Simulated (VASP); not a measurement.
Write the native input for VASP 6.6.1 that does the following.

```yaml
Task: relaxation of cell and atoms
Functional: PBE
Dispersion: D3(BJ)
Potentials_or_basis: VASP PAW PBE potentials, release 64 (Si, C)
Cutoff: 600 eV
k_mesh: 10 × 10 × 10
Occupations: gaussian, width 0.02 eV
Spin: no spin polarisation
Dipole_correction: no
Further_INCAR_settings: ALGO = Normal; EDIFF = 1e-07; IBRION = 2; EDIFFG = -0.005; NSW = 70; ISIF = 3
```

The structure of SiC lies in POSCAR:

```
SiC
1.0
    0.0000000000      2.1898675892      2.1898675892
    2.1898675892      0.0000000000      2.1898675892
    2.1898675892      2.1898675892      0.0000000000
Si C
1 1
Direct
    0.0000000000      0.0000000000      0.0000000000
    0.2500000000      0.2500000000      0.2500000000
```

One way to write it, as run:

INCAR

```
SYSTEM = SiC
PREC = Accurate
ENCUT = 600
EDIFF = 1E-7
ISMEAR = 0
SIGMA = 0.02
LREAL = .False.
LASPH = .True.
NELM = 120
ALGO = Normal
ISIF = 3
LWAVE = .False.
LCHARG = .False.
GGA = PE
IVDW = 12
IBRION = 2
NSW = 70
EDIFFG = -0.005
GGA_COMPAT = .False.
NELMIN = 4
```

KPOINTS

```
regular mesh
0
Gamma
  10 10 10
  0 0 0
```

Potentials or basis: VASP PAW PBE potentials, release 64 (Si, C).

Run with:

```console
$ cat potpaw_PBE.64/Si/POTCAR potpaw_PBE.64/C/POTCAR > POTCAR
$ mpirun -np 1 vasp_std > vasp.out
```

It gave:

```json
{"Relaxed volume": "10.27 Å³/atom", "Relaxed cell": "a = 3.074 Å, b = 3.074 Å, c = 3.074 Å, α = 60.00°, β = 60.00°, γ = 60.00°", "Space group after relaxing (to 0.1 Å)": "F-43m (No. 216)", "Energy gained by relaxing": "3.5 meV/atom", "Ionic steps": "3", "Pressure after relaxing": "0.0 GPa", "Band gap on the k mesh": "1.35 eV (least direct gap 4.55 eV)", "Dispersion energy per atom": "-0.303 eV"}
```

It took 47 s on 1 thread of Intel Xeon 8481C (shared host), peak memory 0.17 GiB.
